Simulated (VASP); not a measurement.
## TiO2: single point with PBE

The system is TiO2, a wire with vacuum.

```
Ti O
1.0
    15.00000    0.00000    0.00000
     0.00000   11.20000    0.00000
     0.00000    0.00000    5.17796
Ti O
5 10
Direct
  0.69930 0.50000 0.33333
  0.50000 0.50000 0.33333
  0.59965 0.50000 0.83333
  0.30070 0.50000 0.33333
  0.40035 0.50000 0.83333
  0.59965 0.58614 0.16667
  0.69930 0.58614 0.66667
  0.40035 0.58614 0.16667
  0.50000 0.58614 0.66667
  0.30070 0.58614 0.66667
  0.69930 0.41386 0.00000
  0.50000 0.41386 0.00000
  0.59965 0.41386 0.50000
  0.30070 0.41386 0.00000
  0.40035 0.41386 0.50000
```

| Item | Value |
| --- | --- |
| Program | VASP 6.6.1 |
| Task | single point |
| Functional | PBE |
| Potentials or basis | VASP PAW PBE potentials, release 64 (Ti_sv, O) |
| Cutoff | 520 eV |
| k mesh | 1 × 1 × 7 |
| Occupations | gaussian, width 0.05 eV |
| Spin | no spin polarisation |
| Dipole correction | no |
| Further INCAR settings | ALGO = Normal; EDIFF = 1e-06; NBANDS = 73 |

The largest force is 3.886 eV/Å and the band gap on the k mesh is 1.59 eV.

Forces on the atoms (eV/Å):
```
Ti  -3.886  0.000  0.000
Ti   0.000  0.000  0.000
Ti   2.980  0.000  0.000
Ti   3.886  0.000  0.000
Ti  -2.980  0.000  0.000
O    0.999  0.123  0.980
O   -0.171 -1.209 -2.387
O   -0.999  0.123  0.980
O    0.000  0.091 -0.343
O    0.171 -1.209 -2.387
O   -0.171  1.209  2.387
O    0.000 -0.091  0.343
O    0.999 -0.123 -0.980
O    0.171  1.209  2.387
O   -0.999 -0.123 -0.980
```

Levels at points of the mesh, in eV from the valence-band top:
```
           k point  band 57  band 58  band 59  band 60  band 61  band 62  band 63  band 64
(0.00, 0.00, 0.00)    -0.78    -0.75    -0.01     0.00     1.59     1.68     2.11     2.24
```

Wall time 26 min on 1 thread of Intel Xeon 8259CL, with other jobs on the host, peak memory 0.84 GiB.
